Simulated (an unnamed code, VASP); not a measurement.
# One calculation of BaBCl3, two programs

Contents of INCAR:

```
SYSTEM = BaBCl3
  PREC = Accurate
  ENCUT = 600
  EDIFF = 1E-6
  ISMEAR = 0
  SIGMA = 0.02
  LREAL = .FALSE.
  LASPH = .TRUE.
  NELM = 80
  ALGO = Normal
  ISIF = 3
  LWAVE = .FALSE.
  LCHARG = .FALSE.
  GGA = PE
  IBRION = 2
  NSW = 100
  EDIFFG = -0.01
```

The input KPOINTS:

```
regular mesh
0
G
  8 8 4
  0 0 0
```

POSCAR

```
BaBCl3
1.0
    4.1560216906      0.0000000000      0.0000000000
    0.0000000000      4.1560216906      0.0000000000
    0.0000000000      0.0000000000     11.0609388172
Ba B Cl
1 1 3
Direct
    0.0000000000      0.0000000000      0.0000000000
    0.0000000000      0.0000000000      0.5000000000
    0.0000000000      0.5000000000      0.1767392122
    0.5000000000      0.0000000000      0.8232607878
    0.5000000000      0.5000000000      0.5000000000
```

Input for the unnamed code:

```yaml
crystal:
  lattice:
    - [4.1560216906, 0.0, 0.0]
    - [0.0, 4.1560216906, 0.0]
    - [0.0, 0.0, 11.0609388172]
  atoms:
    - { symbol: Ba, position: [0.0, 0.0, 0.0] }
    - { symbol: B, position: [0.0, 0.0, 0.5] }
    - { symbol: Cl, position: [0.0, 0.5, 0.1767392122] }
    - { symbol: Cl, position: [0.5, 0.0, 0.8232607878] }
    - { symbol: Cl, position: [0.5, 0.5, 0.5] }
basis:
  ecutwfc: 420
kpoints:
  mp_grid: { grid: [8, 8, 4] }
hamiltonian:
  xc: pbe
scf:
  occupations: { method: gaussian, width: 0.02 }
output:
  forces: true
  stress: true
  eigenvalues: true
relax:
  adjacent_minimum: "off"
  f_tol: 0.01
  max_steps: 80
  cell: { stress_tol: 0.05 }
```

Alike in both runs: task relaxation of cell and atoms; functional PBE; k mesh 8 × 8 × 4; occupations gaussian, width 0.02 eV; no spin polarisation.

```csv
,VASP,unnamed code
version,VASP 6.6.1,unnamed code
potentials or method,"VASP PAW PBE potentials, release 64 (Ba_sv, B, Cl)","scalar-relativistic, plane waves, PAW"
plane-wave cutoff (eV),600,420
valence electrons in the cell,34,34
```

VASP gave:

```
gap on the k mesh at the Fermi level, each at its own relaxed structure (eV)  : 1.85
relaxed volume (Å³/atom)                                                      : 40.97
relaxed length of the cell vector where the two differ most in proportion (Å) : 4.172
```

Q: What did the unnamed code give for the same quantities?

A: gap on the k mesh at the Fermi level, each at its own relaxed structure (eV): 1.83; relaxed volume (Å³/atom): 40.49; relaxed length of the cell vector where the two differ most in proportion (Å): 4.138.

Neither program's run includes spin-orbit coupling.

Cost of the runs:

|  | unnamed code | VASP |
| --- | --- | --- |
| wall time | 60 s | not given |
| run on | 1 thread | 1 core |
| processor | Intel Xeon 6975P-C (Granite Rapids) | Intel Xeon 6975P-C (Granite Rapids) |
| launch command | `dft run input.yaml --threads 1 --pin off --max-ram 2560MiB --backend cpu --events-out ev --progress --plain --runs-dir out` | `mpirun -np 1 vasp_std > vasp.out` |

Each time is that of a single run on a host shared with other jobs, which can slow it. The unnamed code's time covers its whole relaxation, of 6 steps. The unnamed code was a development build. These times show the scale of the cost.
